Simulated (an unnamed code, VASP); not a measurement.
Two plane-wave programs on BeTe3

The input INCAR:

```
ALGO = Normal
EDIFF = 1E-6
EDIFFG = -0.01
ENCUT = 600
GGA = PE
IBRION = 2
ISIF = 3
ISMEAR = 0
LASPH = T
LCHARG = F
LREAL = F
LWAVE = F
NELM = 80
NSW = 100
PREC = Accurate
SIGMA = 0.1
```

KPOINTS

```
k-points
0
Gamma
  6 6 10
```

Contents of POSCAR:

```
BeTe3
1.0
    8.3972840556      0.0000000000      0.0000000000
   -4.1986420278      7.2722613150      0.0000000000
    0.0000000000      0.0000000000      3.5825441275
Be Te
2 6
Direct
    0.3333333333      0.6666666667      0.7500000000
    0.6666666667      0.3333333333      0.2500000000
    0.2023004554      0.4046009108      0.2500000000
    0.5953990892      0.7976995446      0.2500000000
    0.2023004554      0.7976995446      0.2500000000
    0.7976995446      0.5953990892      0.7500000000
    0.4046009108      0.2023004554      0.7500000000
    0.7976995446      0.2023004554      0.7500000000
```

Input for the unnamed code:

```yaml
crystal:
  lattice:
    - [8.3972840556, 0.0, 0.0]
    - [-4.1986420278, 7.272261315, 0.0]
    - [0.0, 0.0, 3.5825441275]
  atoms:
    - { symbol: Be, position: [0.3333333333, 0.6666666667, 0.75] }
    - { symbol: Be, position: [0.6666666667, 0.3333333333, 0.25] }
    - { symbol: Te, position: [0.2023004554, 0.4046009108, 0.25] }
    - { symbol: Te, position: [0.5953990892, 0.7976995446, 0.25] }
    - { symbol: Te, position: [0.2023004554, 0.7976995446, 0.25] }
    - { symbol: Te, position: [0.7976995446, 0.5953990892, 0.75] }
    - { symbol: Te, position: [0.4046009108, 0.2023004554, 0.75] }
    - { symbol: Te, position: [0.7976995446, 0.2023004554, 0.75] }
basis:
  ecutwfc: 420
kpoints:
  mp_grid: { grid: [6, 6, 10] }
hamiltonian:
  xc: pbe
scf:
  occupations: { method: gaussian, width: 0.1 }
output:
  forces: true
  stress: true
  eigenvalues: true
  write_density: true
  write_potential: true
  elf: true
  volumetric_format: npy
relax:
  adjacent_minimum: "off"
  f_tol: 0.01
  max_steps: 80
  cell: { stress_tol: 0.05 }
```

Change from the starting cell: species swapped into the HoEr3 type (P6_3/mmc, No. 194).

Alike in both runs: task relaxation of cell and atoms; functional PBE; k mesh 6 × 6 × 10; occupations gaussian, width 0.1 eV; no spin polarisation.

```csv
,VASP,unnamed code
version,VASP 6.6.1,unnamed code
potentials or method,"VASP PAW PBE potentials, release 64 (Be, Te)","scalar-relativistic, plane waves, PAW"
plane-wave cutoff (eV),600,420
valence electrons in the cell,40,100
```

The unnamed code gave:

```
gap on the k mesh at the Fermi level, each at its own relaxed structure (eV)  : none
relaxed volume (Å³/atom)                                                      : 27.54
relaxed length of the cell vector where the two differ most in proportion (Å) : 8.441
```

Question: Estimate VASP's values.

Answer: gap on the k mesh at the Fermi level, each at its own relaxed structure (eV): none; relaxed volume (Å³/atom): 27.52; relaxed length of the cell vector where the two differ most in proportion (Å): 8.438.

A gap of «none» marks a metal or a gap that the smearing closes. VASP's potentials hold 40 valence electrons a cell and the unnamed code's 100, so a difference there can come from the potentials and not from the codes.

Neither program's run includes spin-orbit coupling.

Time and hardware:

|  | unnamed code | VASP |
| --- | --- | --- |
| wall time | 199 s | not given |
| run on | 1 thread | 1 core |
| processor | Arm Neoverse V2 | Intel Xeon 6975P-C (Granite Rapids) |
| launch command | `dft run input.yaml --threads 1 --pin off --max-ram 2560MiB --backend cpu --events-out ev --progress --plain --runs-dir out` | `mpirun -np 1 vasp_std > vasp.out` |

Each time is that of a single run on a shared host, so it is rough. The unnamed code's time covers its whole relaxation, of 6 steps. The unnamed code was a development build.
